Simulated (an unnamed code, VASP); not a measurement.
GaP in VASP and in the unnamed code

INCAR

```
PREC = Accurate
ENCUT = 500
EDIFF = 1E-6
ISMEAR = 0
SIGMA = 0.02
LREAL = False
LASPH = True
NELM = 120
ALGO = Normal
ISIF = 2
LWAVE = False
LCHARG = False
NBANDS = 16
GGA_COMPAT = False
```

Contents of KPOINTS:

```
Automatic mesh
0
Gamma
  10 10 10
```

Contents of POSCAR:

```
GaP
1.0
    0.0000000000      2.6957342113      2.6957342113
    2.6957342113      0.0000000000      2.6957342113
    2.6957342113      2.6957342113      0.0000000000
Ga P
1 1
Direct
    0.0000000000      0.0000000000      0.0000000000
    0.2500000000      0.2500000000      0.2500000000
```

Input for the unnamed code:

```yaml
crystal:
  lattice:
    - [0.0, 2.6957342113, 2.6957342113]
    - [2.6957342113, 0.0, 2.6957342113]
    - [2.6957342113, 2.6957342113, 0.0]
  atoms:
    - { symbol: Ga, position: [0.0, 0.0, 0.0] }
    - { symbol: P, position: [0.25, 0.25, 0.25] }
basis:
  ecutwfc: 420
kpoints:
  mp_grid: { grid: [10, 10, 10] }
  band_path:
    path:
      - [[0.0, 0.0, 0.0], [-0.5, -0.5, 0.0], [-0.375, -0.375, 0.25]]
      - [[-0.375, 0.0, 0.375], [0.0, 0.0, 0.0], [0.0, 0.0, 0.5], [-0.5, -0.25, 0.25], [-0.5, -0.5, 0.0]]
    npoints: 10
hamiltonian:
  xc: lda
  pseudopotentials: { kind: paw, paw: { folder: soft_1 } }
scf:
  occupations: { method: gaussian, width: 0.02 }
  n_extra_bands: 7
output:
  forces: true
  stress: true
  eigenvalues: true
  write_density: true
  write_potential: true
  elf: true
  volumetric_format: npy
```

Alike in both runs: task single point; functional LDA; k mesh 10 × 10 × 10; occupations gaussian, width 0.02 eV; no spin polarisation.

```csv
,VASP,unnamed code
version,VASP 6.6.1,unnamed code
potentials or method,"VASP PAW LDA potentials, release 64 (Ga_d, P), cutoff 500 eV","scalar-relativistic, plane waves, PAW"
valence electrons in the cell,18,18
```

|  | VASP | unnamed code | unnamed code less VASP |
| --- | --- | --- | --- |
| gap on the k mesh at the Fermi level (eV) | 1.40 | 1.40 | -0.001 |
| least direct gap on the mesh (eV) | 1.91 | 1.88 | -0.029 |
| pressure (GPa) | 0.1 | 0.0 | -0.07 |

LDA's correlation is that of Perdew and Zunger in VASP and of Perdew and Wang (1992) in the unnamed code.

Run times:

- unnamed code: 1.8 s of wall time on 4 threads of an Arm Neoverse V2, started by `dft run input.yaml --threads 4 --pin off --max-ram 12288MiB --backend cpu --events-out ev --progress --plain --runs-dir out`.

Each time is that of a single run on a host shared with other jobs, which can slow it. A run may also have computed things that aren't shown. The unnamed code was a development build. These times show the scale of the cost.
